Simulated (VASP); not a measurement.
# Ti4O9 (a cell with a defect) in VASP: single point with LDA

Aim: the single point of Ti4O9 (a cell with a defect) with LDA.

All numbers are computed with VASP 6.6.1; they aren't measurements. Logs are shortened: lines on timing, memory, paths and dates and some standing lists are left out, and cuts for length are marked.

### 1 The cell of the first run

The cell holds a defect, 13 atoms: a = 10.916 Å, b = 5.458 Å, c = 5.458 Å, α = 139.43°, β = 139.43°, γ = 58.71°.

### 2 Single point, LDA

INCAR reads:

```
  ALGO = Normal
  EDIFF = 1E-6
  ENCUT = 520
  GGA = CA
  GGA_COMPAT = F
  ISIF = 2
  ISMEAR = -1
  LASPH = T
  LCHARG = F
  LREAL = F
  LWAVE = F
  NBANDS = 63
  NELECT = 104.0
  NELM = 120
  PREC = Accurate
  SIGMA = 0.02
```

KPOINTS reads:

```
k-points
0
Gamma
  4 4 4
```

POSCAR reads:

```
Ti4O9
1.0
   -3.7842000000      3.7842000000      9.5146000000
    1.8921000000     -1.8921000000      4.7573000000
    1.8921000000      1.8921000000     -4.7573000000
Ti O
4 9
Direct
    0.0074768688      0.0181683173     -0.0032145796
    0.3831382148      0.2666827429      0.4995936866
    0.5127714479      0.0200318246      0.0055110713
    0.8948509451      0.2672526445      0.5224492456
    0.1269049367      0.2232820149      0.0305278586
    0.4808493687      0.4748798505      0.4868188869
    0.2855947258      0.0642979996      0.5068914519
    0.4101866110      0.8105399012      0.0098333209
    0.6110317682      0.2253567426     -0.0032932063
    1.0824944298      0.4266747347      0.7383141249
    0.7614717008      0.0534085900      0.4695348115
    0.8619444564      0.8188365902     -0.0949476773
   -0.0437154740      0.5805880470      0.3319810050
```

Potentials or basis: VASP PAW LDA potentials, release 64 (Ti_sv, O).

Command:

```console
cat potpaw_LDA.64/Ti_sv/POTCAR potpaw_LDA.64/O/POTCAR > POTCAR
mpirun -np 1 vasp_std > vasp.out
```

OUTCAR:

```text
EDIFF = 1E-6
   ENCUT = 520
   GGA = CA
   ISIF = 2
   ISMEAR = -1
   LASPH = T
   LREAL = F
   NELECT = 104.0
   NELM = 120
   PREC = Accurate

 ion  position               nearest neighbor table
   1  0.007  0.018  0.997-  12 1.93   5 1.96   7 1.98  11 2.02  13 2.08  13 2.08  10 2.27  10 2.27

   2  0.383  0.267  0.500-   5 1.82   9 1.92   7 1.93   8 1.94   8 1.94   6 1.98
   3  0.513  0.020  0.006-  11 1.78   7 1.93   6 1.94   6 1.94   9 1.95   8 1.99
   4  0.895  0.267  0.522-  10 1.72   5 1.97  12 2.00  12 2.00   9 2.03  11 2.04
   5  0.127  0.223  0.031-   2 1.82   1 1.96   4 1.97
   6  0.481  0.475  0.487-   3 1.94   3 1.94   2 1.98
   7  0.286  0.064  0.507-   2 1.93   3 1.93   1 1.98
   8  0.410  0.811  0.010-   2 1.94   2 1.94   3 1.99
   9  0.611  0.225  0.997-   2 1.92   3 1.95   4 2.03
  10  0.082  0.427  0.738-   4 1.72   1 2.27   1 2.27
  11  0.761  0.053  0.470-   3 1.78   1 2.02   4 2.04
  12  0.862  0.819  0.905-   1 1.93   4 2.00   4 2.00
  13  0.956  0.581  0.332-   1 2.08   1 2.08

  LATTYP: Found a base centered monoclinic cell.
 ALAT       =    10.2395206333
 B/A-ratio  =     0.3695680819
 C/A-ratio  =     0.7391361638
 COS(beta)  =    -0.3695680819

  Lattice vectors:

 A1 = (  -1.8921000000,  -1.8921000000,   4.7573000000)
 A2 = (   1.8921000000,  -1.8921000000,   4.7573000000)
 A3 = (   0.0000000000,   7.5684000000,   0.0000000000)

Analysis of symmetry for initial positions (statically):
=====================================================================
 Subroutine PRICEL returns:
 Original cell was already a primitive cell.

 Routine SETGRP: Setting up the symmetry group for a
 base centered monoclinic supercell.

 Subroutine GETGRP returns: Found  2 space group operations
 (whereof  2 operations were pure point group operations)
 out of a pool of  4 trial point group operations.

The static configuration has the point symmetry C_1h.

Analysis of symmetry for dynamics (positions and initial velocities):
=====================================================================
 Subroutine PRICEL returns:
 Original cell was already a primitive cell.

 Routine SETGRP: Setting up the symmetry group for a
 base centered monoclinic supercell.

 Subroutine GETGRP returns: Found  2 space group operations
 (whereof  2 operations were pure point group operations)
 out of a pool of  4 trial point group operations.

The dynamic configuration has the point symmetry C_1h.

 Subroutine INISYM returns: Found  2 space group operations
 (whereof  2 operations are pure point group operations),
 and found     1 'primitive' translations

----------------------------------------------------------------------------------------

                                     Primitive cell

  volume of cell :     136.2507

  direct lattice vectors                    reciprocal lattice vectors
    -3.784200000  3.784200000  9.514600000     0.000000000  0.132128323  0.052550817
     1.892100000 -1.892100000  4.757300000     0.264256646  0.000000000  0.105101633
     1.892100000  1.892100000 -4.757300000     0.264256646  0.264256646  0.000000000

  length of vectors
    10.916407488  5.458203744  5.458203744     0.142195225  0.284390450  0.373715333

  position of ions in fractional coordinates (direct lattice)
     0.007476869  0.018168317  0.996785420
     0.383138215  0.266682743  0.499593687
     0.512771448  0.020031825  0.005511071
     0.894850945  0.267252644  0.522449246
     0.126904937  0.223282015  0.030527859
     0.480849369  0.474879851  0.486818887
     0.285594726  0.064298000  0.506891452
     0.410186611  0.810539901  0.009833321
     0.611031768  0.225356743  0.996706794
     0.082494430  0.426674735  0.738314125
     0.761471701  0.053408590  0.469534811
     0.861944456  0.818836590  0.905052323
     0.956284526  0.580588047  0.331981005

  ion indices of the primitive-cell ions
   primitive index   ion index
                 1           1
                 2           2
                 3           3
                 4           4
                 5           5
                 6           6
                 7           7
                 8           8
                 9           9
                10          10
                11          11
                12          12
                13          13

----------------------------------------------------------------------------------------

 KPOINTS: k-points

Automatic generation of k-mesh.
 Grid dimensions read from file:
 generate k-points for:    4    4    4

 Generating k-lattice:

  Cartesian coordinates                     Fractional coordinates (reciprocal lattice)
     0.000000000  0.033032081  0.013137704     0.250000000  0.000000000 -0.000000000
     0.066064162  0.000000000  0.026275408     0.000000000  0.250000000 -0.000000000
     0.066064162  0.066064162  0.000000000     0.000000000  0.000000000  0.250000000

  Length of vectors
     0.035548806  0.071097613  0.093428833

  Shift w.r.t. Gamma in fractional coordinates (k-lattice)
     0.000000000  0.000000000  0.000000000

 Subroutine IBZKPT returns following result:
 ===========================================

 Found     24 irreducible k-points:

 Following reciprocal coordinates:
            Coordinates               Weight
  0.000000  0.000000  0.000000      1.000000
  0.250000  0.000000  0.000000      2.000000
  0.500000  0.000000  0.000000      1.000000
  0.000000  0.250000  0.000000      4.000000
  0.250000  0.250000 -0.000000      4.000000
  0.500000  0.250000  0.000000      4.000000
[... 16 lines left out ...]
  0.250000  0.500000  0.500000      2.000000
  0.500000  0.500000  0.500000      1.000000
   k-points           NKPTS =     24   k-points in BZ     NKDIM =     24   number of bands    NBANDS=     63
   number of dos      NEDOS =    301   number of ions     NIONS =     13
   total plane-waves  NPLWV = 148176
   dimension x,y,z NGX =    84 NGY =   42 NGZ =   42
   dimension x,y,z NGXF=   168 NGYF=   84 NGZF=   84
   ions per type =               4   9
   NGX,Y,Z   is equivalent  to a cutoff of  12.79, 12.79, 12.79 a.u.
   NGXF,Y,Z  is equivalent  to a cutoff of  25.58, 25.58, 25.58 a.u.
 SYSTEM =  unknown system
   PREC   = accura    normal or accurate (medium, high low for compatibility)
   ISTART =      0    job   : 0-new  1-cont  2-samecut
   ICHARG =      2    charge: 1-file 2-atom 10-const
   ISPIN  =      1    spin polarized calculation?
   LNONCOLLINEAR =      F non collinear calculations
   LSORBIT =      F    spin-orbit coupling
   LASPH  =      T    aspherical Exc in radial PAW
   ENCUT  =  520.0 eV  38.22 Ry    6.18 a.u.  20.30 10.15 10.15*2*pi/ulx,y,z
   NELM   =    120;   NELMIN=  2; NELMDL= -5     # of ELM steps
   EDIFF  = 0.1E-05   stopping-criterion for ELM
   LREAL  =      F    real-space projection
   EDIFFG = 0.1E-04   stopping-criterion for IOM
   NSW    =      0    number of steps for IOM
   IBRION =     -1    ionic relax: 0-MD 1-quasi-New 2-CG
   NFREE  =      0    steps in history (QN), initial steepest desc. (CG)
   ISIF   =      2    stress and relaxation
   ISYM   =      2    0-nonsym 1-usesym 2-fastsym
   POTIM  = 0.5000    time-step for ionic-motion
   TEBEG  =    0.0;   TEEND  =   0.0 temperature during run
   PSTRESS=    0.0 pullay stress
   NELECT =     104.0000    total number of electrons
   NUPDOWN=      -1.0000    fix difference up-down
   EMIN   =  10.00;   EMAX   =-10.00  energy-range for DOS
   EFERMI =   0.00;   METHOD = LEGACY
   ISMEAR =    -1;   SIGMA  =   0.02  broadening in eV -4-tet -1-fermi 0-gaus
   EFERMI_NEDOS =   21; number of points for ismear=-14 and -15
   IALGO  =     38    algorithm
   IMIX   =      4    mixing-type and parameters
     AMIX     =   0.40;   BMIX     =  1.00
     AMIX_MAG =   1.60;   BMIX_MAG =  1.00
  volume/ion in A,a.u.               =      10.48        70.73
  Fermi-wavevector in a.u.,A,eV,Ry     =   1.496143  2.827300 30.455869  2.238443
  Thomas-Fermi vector in A             =   2.608197
   LORBIT       =      0    0 simple, 1 ext, 2 COOP (PROOUT), +10 PAW based schemes
   GGA     = CA    functional components
   LHFCALC =     F    Hartree Fock is set to
   AEXX    =    0.0000 exact exchange contribution
   IVDW    =     0    specifies the selected vdW correction
   LEPSILON=     F    determine dielectric tensor
   LRPA    =     F    only Hartree local field effects (RPA)
 non-spin polarized calculation
  energy-cutoff  :      520.00
  volume of cell :      136.25
 maximum number of plane-waves:      3688
 NGX is ok and might be reduce to    84

 number of electron     104.0000010 magnetization

 Free energy of the ion-electron system (eV)
  ---------------------------------------------------
  ext. energy  EPLUGINS =         0.00000000
  ---------------------------------------------------
  free energy    TOTEN  =      -109.54480042 eV

  energy without entropy =     -109.54480042  energy(sigma->0) =     -109.54480042

 E-fermi :   5.9897     XC(G=0): -11.9155

 val. band max:        5.5741083649   @ k =   0.5000   0.5000   0.5000
 cond. band min:       6.4813349796   @ k =   0.2500   0.5000   0.5000
 fundamental gap:      0.9072266147
 Fermi energy:         5.9896769432

 k-point     1 :       0.0000    0.0000    0.0000
  band No.  band energies     occupation
      1     -51.7926      2.00000
      2     -51.7074      2.00000
      3     -51.4621      2.00000
      4     -51.3870      2.00000
      5     -28.7278      2.00000
      6     -28.5921      2.00000
[... 55 lines left out ...]
     62       8.3748      0.00000
     63       8.4568      0.00000

 k-point     2 :       0.2500    0.0000    0.0000
  band No.  band energies     occupation
      1     -51.7925      2.00000
      2     -51.7074      2.00000
      3     -51.4621      2.00000
      4     -51.3870      2.00000
      5     -28.7269      2.00000
      6     -28.5899      2.00000
[... 55 lines left out ...]
     62       8.2639      0.00000
     63       8.4997      0.00000

 k-point     3 :       0.5000    0.0000    0.0000
  band No.  band energies     occupation
      1     -51.7925      2.00000
      2     -51.7074      2.00000
      3     -51.4621      2.00000
      4     -51.3870      2.00000
      5     -28.7261      2.00000
      6     -28.5877      2.00000
[... 1375 lines left out ...]
     62       8.1168      0.00000
     63       8.5111      0.00000

 k-point    24 :       0.5000    0.5000    0.5000
  band No.  band energies     occupation
      1     -51.7853      2.00000
      2     -51.7147      2.00000
      3     -51.4524      2.00000
      4     -51.3968      2.00000
      5     -28.6566      2.00000
      6     -28.5935      2.00000
[... 55 lines left out ...]
     62       8.0922      0.00000
     63       8.4735      0.00000

------------------------ aborting loop because EDIFF is reached ----------------------------------------

  FORCE on cell =-STRESS in cart. coord.  units (eV):
  Direction    XX          YY          ZZ          XY          YZ          ZX
  --------------------------------------------------------------------------------------
  -------------------------------------------------------------------------------------
  Total       12.5987157     26.6092770     29.1815016      0.0000000     -2.9844128      0.0000000
  in kB      148.1488079    312.8995643    343.1464575      0.0000000    -35.0938303      0.0000000
  external PRESSURE =     268.0649432 kB  Pullay stress =       0.0000000 kB

 VOLUME and BASIS-vectors are now :
 -----------------------------------------------------------------------------
  energy-cutoff  :      520.00
  volume of cell :      136.25
      direct lattice vectors                 reciprocal lattice vectors
    -3.784200000  3.784200000  9.514600000     0.000000000  0.132128323  0.052550817
     1.892100000 -1.892100000  4.757300000     0.264256646  0.000000000  0.105101633
     1.892100000  1.892100000 -4.757300000     0.264256646  0.264256646  0.000000000

 POSITION                                       TOTAL-FORCE (eV/Angst)
 -----------------------------------------------------------------------------------
      1.89210      1.87994     -4.58444         0.000000      0.002304     -0.004991
     -0.00000      1.89056      2.53738         0.000000      0.055781      0.038813
     -1.89210      1.91295      4.94789         0.000000     -0.091340     -0.016268
     -1.89210      3.86915      7.30010        -0.000000     -0.118438     -0.205546
      0.00000      0.11552      2.12444        -0.000000     -0.069797      0.017283
     -0.00000      1.84222      4.51829         0.000000     -0.002115      0.020490
     -0.00000      1.91818      0.61177         0.000000     -0.008458     -0.043870
      0.00000      0.03721      7.71196         0.000000      0.000104     -0.024686
     -0.00000      3.77174      2.14418         0.000000      0.020242      0.036857
      1.89210      0.90183     -0.69766        -0.000000      0.126742      0.226067
     -1.89210      3.66891      5.26546         0.000000      0.122405     -0.013104
      0.00000      3.42490      7.79090        -0.000000     -0.020887     -0.051876
     -1.89210      3.14838     10.28136         0.000000     -0.016544      0.020831
 -----------------------------------------------------------------------------------
    total drift:                                0.000001      0.000352     -0.000536

  FREE ENERGIE OF THE ION-ELECTRON SYSTEM (eV)
  ---------------------------------------------------
  free  energy   TOTEN  =      -109.5448004243 eV

  energy  without entropy=     -109.5448004243  energy(sigma->0) =     -109.54480042
```

Run time: 6.5 min. Hardware: 1 thread of Intel Xeon Platinum 8375C at 2.90GHz (Ice Lake), shared host; peak memory 0.37 GiB.

What came out:

```
Free energy   : -109.5448 eV
Largest force : 0.259 eV/Å
```

Forces on the atoms (eV/Å):
```
Ti   0.000  0.002 -0.005
Ti   0.000  0.056  0.039
Ti   0.000 -0.091 -0.016
Ti   0.000 -0.118 -0.206
O    0.000 -0.070  0.017
O    0.000 -0.002  0.020
O    0.000 -0.008 -0.044
O    0.000  0.000 -0.025
O    0.000  0.020  0.037
O    0.000  0.127  0.226
O    0.000  0.122 -0.013
O    0.000 -0.021 -0.052
O    0.000 -0.017  0.021
```

Caveat: the k points lie up to 0.45 Å⁻¹ apart; the cell carries a net charge on a neutralising background, which shifts energy and pressure; the cell is charged against a uniform background, so pressure and absolute levels hang on convention.
